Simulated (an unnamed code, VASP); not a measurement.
**MnZnW3: VASP beside the unnamed code**

Contents of INCAR:

```
SYSTEM = MnZnW3
ALGO     = Normal         ! electronic algorithm
EDIFF    = 1E-6           ! SCF threshold, eV
EDIFFG   = -0.04          ! ionic threshold
ENCUT    = 600            ! plane-wave cutoff, eV
GGA      = PE             ! functional
IBRION   = 2              ! ionic algorithm
ISIF     = 3              ! what is computed and relaxed
ISMEAR   = 0              ! smearing method
ISPIN    = 2              ! spin polarisation
LASPH    = .TRUE.         ! aspherical terms in the spheres
LCHARG   = .FALSE.        ! write CHGCAR
LMAXMIX  = 4              ! l up to which the mixer works
LORBIT   = 11             ! projections on sites
LREAL    = .FALSE.        ! projectors in reciprocal space
LWAVE    = .FALSE.        ! write WAVECAR
MAGMOM   = 3.31 0 0 0 0   ! initial moments
NELM     = 150            ! most SCF steps
NSW      = 90             ! ionic steps
PREC     = Accurate       ! precision mode
SIGMA    = 0.1            ! smearing width, eV
```

Contents of KPOINTS:

```
k-points
0
G
  4 4 4
  0 0 0
```

The input POSCAR:

```
MnZnW3
1.0
    4.1452318933      0.0000000000      0.0000000000
    0.0000000000      4.1452318933      0.0000000000
    0.0000000000      0.0000000000      4.1452318933
Mn Zn W
1 1 3
Direct
    0.0000000000      0.0000000000      0.0000000000
    0.5000000000      0.5000000000      0.5000000000
    0.0000000000      0.5000000000      0.5000000000
    0.5000000000      0.0000000000      0.5000000000
    0.5000000000      0.5000000000      0.0000000000
```

Input for the unnamed code:

```yaml
crystal:
  lattice:
    - [4.1452318933, 0.0, 0.0]
    - [0.0, 4.1452318933, 0.0]
    - [0.0, 0.0, 4.1452318933]
  atoms:
    - { symbol: Mn, position: [0.0, 0.0, 0.0], spin: 3.31 }
    - { symbol: Zn, position: [0.5, 0.5, 0.5] }
    - { symbol: W, position: [0.0, 0.5, 0.5] }
    - { symbol: W, position: [0.5, 0.0, 0.5] }
    - { symbol: W, position: [0.5, 0.5, 0.0] }
basis:
  ecutwfc: 420
kpoints:
  mp_grid: { grid: [4, 4, 4] }
hamiltonian:
  xc: pbe
scf:
  occupations: { method: gaussian, width: 0.1 }
  lower_state_search: "off"
output:
  forces: true
  stress: true
  eigenvalues: true
  populations: true
magnetization:
  spin_polarized: true
relax:
  adjacent_minimum: "off"
  f_tol: 0.04
  max_steps: 70
  cell: { stress_tol: 0.4 }
```

Alike in both runs: task relaxation of cell and atoms; functional PBE; k mesh 4 × 4 × 4; occupations gaussian, width 0.1 eV; collinear spin.

```csv
,VASP,unnamed code
version,VASP 6.6.1,unnamed code
potentials or method,"VASP PAW PBE potentials, release 64 (Mn_pv, Zn, W_sv)","scalar-relativistic, plane waves, PAW"
plane-wave cutoff (eV),600,420
valence electrons in the cell,67,69
```

```csv
,VASP,unnamed code,unnamed code less VASP
"gap on the k mesh at the Fermi level, each at its own relaxed structure (eV)",none,none,-
net moment per atom (μB),0.00,0.66,+0.659
size of the moment on the site where the two differ most (μB),0.26,3.97,+3.712
relaxed volume (Å³/atom),18.09,18.63,+0.534
relaxed length of the cell vector where the two differ most in proportion (Å),4.489,4.533,+0.0438
```

The net moments are unlike, so the other rows may belong to different states. Site moments also hang on the region over which each program counts them. A gap of «none» marks a metal or a gap that the smearing closes. VASP's potentials hold 67 valence electrons a cell and the unnamed code's 69, so a difference there can come from the potentials and not from the codes.

The k mesh is coarse, so the values compare programs but aren't converged. Neither program's run includes spin-orbit coupling. Noted on VASP's run: the volume moved by over 15 %.

Run times:

- unnamed code: 47 s of wall time on 1 thread of an Arm Neoverse V2, started by `dft run input.yaml --threads 1 --pin off --max-ram 2560MiB --backend cpu --events-out ev --progress --plain --runs-dir out`.

Each time is that of a single run on a host shared with other jobs, which can slow it. The unnamed code's time covers its whole relaxation, of 8 steps. The unnamed code was a development build.
